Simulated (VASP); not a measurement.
# TaSi6 (Fm-3m) in VASP: single point with PBE

Aim: the single point of TaSi6 with PBE.

All numbers are computed with VASP 6.6.1; they aren't measurements. Logs are shortened: lines on timing, memory, paths and dates and some standing lists are left out, and cuts for length are marked.

## (1) The cell of the first run

The structure is cubic, space group Fm-3m (No. 225). Conventional cell: a = 8.539 Å, b = 8.539 Å, c = 8.539 Å, α = 90.00°, β = 90.00°, γ = 90.00°. Within 3.3 Å of Ta (site symmetry m-3m) lie 6 Si at 2.52 Å. Si (site symmetry 4mm) has 4 Si at 2.48 Å and 1 Ta at 2.52 Å within 3.3 Å.

The cell was generated, and may not be a known phase.

## (2) Single point, PBE

INCAR reads:

```
SYSTEM = TaSi6
PREC = Accurate
ENCUT = 500
EDIFF = 1E-6
ISMEAR = 0
SIGMA = 0.1
LREAL = .FALSE.
LASPH = .TRUE.
NELM = 120
ALGO = Normal
ISIF = 2
LWAVE = .FALSE.
LCHARG = .FALSE.
GGA = PE
NBANDS = 26
GGA_COMPAT = .FALSE.
```

KPOINTS reads:

```
regular mesh
0
G
  4 4 4
  0 0 0
```

POSCAR reads:

```
TaSi6
1.0
    0.0000000000      4.2692677708      4.2692677708
    4.2692677708      0.0000000000      4.2692677708
    4.2692677708      4.2692677708      0.0000000000
Ta Si
1 6
Direct
    0.0000000000      0.0000000000      0.0000000000
    0.2946715921      0.7053284079      0.7053284079
    0.7053284079      0.2946715921      0.2946715921
    0.7053284079      0.2946715921      0.7053284079
    0.2946715921      0.7053284079      0.2946715921
    0.7053284079      0.7053284079      0.2946715921
    0.2946715921      0.2946715921      0.7053284079
```

Potentials or basis: VASP PAW PBE potentials, release 64 (Ta_pv, Si).

Run with:

```
cat potpaw_PBE.64/Ta_pv/POTCAR potpaw_PBE.64/Si/POTCAR > POTCAR
mpirun -np 1 vasp_std > vasp.out
```

OUTCAR:

```text
SYSTEM = TaSi6
   PREC = Accurate
   ENCUT = 500
   EDIFF = 1E-6
   ISMEAR = 0
   LREAL = .FALSE.
   LASPH = .TRUE.
   NELM = 120
   ISIF = 2
   GGA = PE

 ion  position               nearest neighbor table
   1  0.000  0.000  0.000-   2 2.52   3 2.52   4 2.52   5 2.52   6 2.52   7 2.52
   2  0.295  0.705  0.705-   4 2.48   5 2.48   6 2.48   7 2.48   1 2.52
   3  0.705  0.295  0.295-   4 2.48   5 2.48   6 2.48   7 2.48   1 2.52
   4  0.705  0.295  0.705-   2 2.48   3 2.48   6 2.48   7 2.48   1 2.52
   5  0.295  0.705  0.295-   2 2.48   3 2.48   6 2.48   7 2.48   1 2.52
   6  0.705  0.705  0.295-   2 2.48   3 2.48   4 2.48   5 2.48   1 2.52
   7  0.295  0.295  0.705-   2 2.48   3 2.48   4 2.48   5 2.48   1 2.52

  LATTYP: Found a face centered cubic cell.
 ALAT       =     8.5385355416

  Lattice vectors:

 A1 = (   0.0000000000,   4.2692677708,   4.2692677708)
 A2 = (   4.2692677708,   0.0000000000,   4.2692677708)
 A3 = (   4.2692677708,   4.2692677708,   0.0000000000)

Analysis of symmetry for initial positions (statically):
=====================================================================
 Subroutine PRICEL returns:
 Original cell was already a primitive cell.

 Routine SETGRP: Setting up the symmetry group for a
 face centered cubic supercell.

 Subroutine GETGRP returns: Found 48 space group operations
 (whereof 48 operations were pure point group operations)
 out of a pool of 48 trial point group operations.

The static configuration has the point symmetry O_h .

Analysis of symmetry for dynamics (positions and initial velocities):
=====================================================================
 Subroutine PRICEL returns:
 Original cell was already a primitive cell.

 Routine SETGRP: Setting up the symmetry group for a
 face centered cubic supercell.

 Subroutine GETGRP returns: Found 48 space group operations
 (whereof 48 operations were pure point group operations)
 out of a pool of 48 trial point group operations.

The dynamic configuration has the point symmetry O_h .

 Subroutine INISYM returns: Found 48 space group operations
 (whereof 48 operations are pure point group operations),
 and found     1 'primitive' translations

----------------------------------------------------------------------------------------

                                     Primitive cell

[... 85 lines left out ...]
   EDIFFG = 0.1E-04   stopping-criterion for IOM
   NSW    =      0    number of steps for IOM
   IBRION =     -1    ionic relax: 0-MD 1-quasi-New 2-CG
   NFREE  =      0    steps in history (QN), initial steepest desc. (CG)
   ISIF   =      2    stress and relaxation
   ISYM   =      2    0-nonsym 1-usesym 2-fastsym
   POTIM  = 0.5000    time-step for ionic-motion
   TEBEG  =    0.0;   TEEND  =   0.0 temperature during run
   PSTRESS=    0.0 pullay stress
   NELECT =      35.0000    total number of electrons
   NUPDOWN=      -1.0000    fix difference up-down
   EMIN   =  10.00;   EMAX   =-10.00  energy-range for DOS
   EFERMI =   0.00;   METHOD = LEGACY
   ISMEAR =     0;   SIGMA  =   0.10  broadening in eV -4-tet -1-fermi 0-gaus
   EFERMI_NEDOS =   21; number of points for ismear=-14 and -15
   IALGO  =     38    algorithm
   IMIX   =      4    mixing-type and parameters
     AMIX     =   0.40;   BMIX     =  1.00
     AMIX_MAG =   1.60;   BMIX_MAG =  1.00
  volume/ion in A,a.u.               =      22.23       150.03
  Fermi-wavevector in a.u.,A,eV,Ry     =   0.995560  1.881336 13.485275  0.991140
  Thomas-Fermi vector in A             =   2.127588
   LORBIT       =      0    0 simple, 1 ext, 2 COOP (PROOUT), +10 PAW based schemes
   GGA     = PE    functional components
   LHFCALC =     F    Hartree Fock is set to
   AEXX    =    0.0000 exact exchange contribution
   IVDW    =     0    specifies the selected vdW correction
   LEPSILON=     F    determine dielectric tensor
   LRPA    =     F    only Hartree local field effects (RPA)
 non-spin polarized calculation
 Gauss-broadening in eV      SIGMA  =   0.10
  energy-cutoff  :      500.00
  volume of cell :      155.63
 maximum number of plane-waves:      3984
 NGX is ok and might be reduce to    48

 number of electron      34.9999999 magnetization

 Free energy of the ion-electron system (eV)
  ---------------------------------------------------
  ext. energy  EPLUGINS =         0.00000000
  ---------------------------------------------------
  free energy    TOTEN  =       -41.99132975 eV

  energy without entropy =      -41.98052780  energy(sigma->0) =      -41.98592878

 E-fermi :   4.5439     XC(G=0):  -9.2325

 val. band max:        4.4617316705   @ k =  -0.2500   0.2500   0.0000
 cond. band min:       4.6262684484   @ k =   0.2500   0.2500   0.0000
 fundamental gap:      0.1645367780
 Fermi energy:         4.5439108868

 k-point     1 :       0.0000    0.0000    0.0000
  band No.  band energies     occupation
      1     -29.3845      2.00000
      2     -29.3845      2.00000
      3     -29.3845      2.00000
      4      -7.8243      2.00000
      5      -2.8839      2.00000
      6      -2.8839      2.00000
[... 221 lines left out ...]
     25       8.6434      0.00000
     26       8.6505      0.00000

------------------------ aborting loop because EDIFF is reached ----------------------------------------

  FORCE on cell =-STRESS in cart. coord.  units (eV):
  Direction    XX          YY          ZZ          XY          YZ          ZX
  --------------------------------------------------------------------------------------
  -------------------------------------------------------------------------------------
  Total       -0.0831416     -0.0831416     -0.0831416     -0.0000000      0.0000000      0.0000000
  in kB       -0.8559306     -0.8559306     -0.8559306     -0.0000000      0.0000000      0.0000000
  external PRESSURE =      -0.8559306 kB  Pullay stress =       0.0000000 kB

 VOLUME and BASIS-vectors are now :
 -----------------------------------------------------------------------------
  energy-cutoff  :      500.00
  volume of cell :      155.63
      direct lattice vectors                 reciprocal lattice vectors
     0.000000000  4.269267771  4.269267771    -0.117116102  0.117116102  0.117116102
     4.269267771  0.000000000  4.269267771     0.117116102 -0.117116102  0.117116102
     4.269267771  4.269267771  0.000000000     0.117116102  0.117116102 -0.117116102

 POSITION                                       TOTAL-FORCE (eV/Angst)
 -----------------------------------------------------------------------------------
      0.00000      0.00000      0.00000        -0.000000      0.000000      0.000000
      6.02247      4.26927      4.26927        -0.030432      0.000000      0.000000
      2.51606      4.26927      4.26927         0.030432      0.000000      0.000000
      4.26927      6.02247      4.26927        -0.000000     -0.030432      0.000000
      4.26927      2.51606      4.26927        -0.000000      0.030432      0.000000
      4.26927      4.26927      6.02247        -0.000000      0.000000     -0.030432
      4.26927      4.26927      2.51606        -0.000000      0.000000      0.030432
 -----------------------------------------------------------------------------------
    total drift:                                0.000000     -0.000000     -0.000000

  FREE ENERGIE OF THE ION-ELECTRON SYSTEM (eV)
  ---------------------------------------------------
  free  energy   TOTEN  =       -41.9913297529 eV

  energy  without entropy=      -41.9805277999  energy(sigma->0) =      -41.98592878
```

stdout:

```text
POSCAR found type information on POSCAR TaSi
 POSCAR found :  2 types and       7 ions
 scaLAPACK will be used
 LDA part: xc-table for (Slater+PW92), standard interpolation
 POSCAR, INCAR and KPOINTS ok, starting setup
 FFT: planning ... GRIDC
 FFT: planning ... GRID_SOFT
 FFT: planning ... GRID
 WAVECAR not read
 entering main loop
```

It took 44 s on 1 thread of Intel Xeon 8481C, shared host; peak memory 0.32 GiB.

Results:

```yaml
Free_energy: -41.9913 eV
Pressure: -0.1 GPa
Largest_force: 0.030 eV/Å
Band_gap_on_the_k_mesh: zero (an odd number of electrons rules out a gap without spin polarisation)
```

Forces in eV/Å, atoms in the order of the input:
```
Ta   0.000  0.000  0.000
Si  -0.030  0.000  0.000
Si   0.030  0.000  0.000
Si   0.000 -0.030  0.000
Si   0.000  0.030  0.000
Si   0.000  0.000 -0.030
Si   0.000  0.000  0.030
```

Caveat: spin-orbit coupling is left out, which moves the levels of the heavy elements; an odd number of electrons without spin polarisation forces a metal; a magnetic or distorted state may lie lower.

The gap in the log of VASP goes by the Fermi energy; the results here count the filled bands.